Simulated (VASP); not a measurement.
Input of a VASP 6.6.1 run:

Contents of INCAR:

```
PREC = Accurate
ENCUT = 600
EDIFF = 1E-6
ISMEAR = 0
SIGMA = 0.02
LREAL = False
LASPH = True
NELM = 120
ALGO = Normal
ISIF = 2
LWAVE = False
LCHARG = False
GGA = CA
NBANDS = 20
GGA_COMPAT = False
```

File KPOINTS:

```
regular mesh
0
Gamma
  8 8 8
```

The input POSCAR:

```
Al2O3
1.0
    1.5258570500      0.8809538667      5.7667140000
   -1.5258570500      0.8809538667      5.7667140000
    0.0000000000     -1.7619087500      5.7667140000
Al O
2 3
Direct
    0.8070610000      0.8070610000      0.8070610000
    0.3067400000      0.3067400000      0.3067400000
    0.9718270000      0.9718270000      0.9718270000
    0.4178760000      0.4178760000      0.4178760000
    0.1934950000      0.1934950000      0.1934950000
```

Potentials or basis: VASP PAW LDA potentials, release 64 (Al, O).

Run with:

```bash
$ cat potpaw_LDA.64/Al/POTCAR potpaw_LDA.64/O/POTCAR > POTCAR
$ mpirun -np 1 vasp_std > vasp.out
```

Question: Estimate the largest force.

Answer: 0.134 eV/Å.

Question: Estimate the pressure.

Answer: -10.8 GPa.

Question: Estimate the band gap on the k mesh.

Answer: 3.87 eV.

Forces in eV/Å, atoms in the order of the input:
```
Al   0.000  0.000  0.050
Al   0.000  0.000 -0.033
O    0.000  0.000 -0.004
O    0.000  0.000  0.122
O    0.000  0.000 -0.134
```

Caveat: the stress differs along the axes, from -13 to -7 GPa. A k mesh can miss the band edges.

The LDA single point behind this (5 atoms in its input) needed 5.3 min of wall time on one MPI rank of Intel Xeon 8481C. The host was shared, so the time is rough.
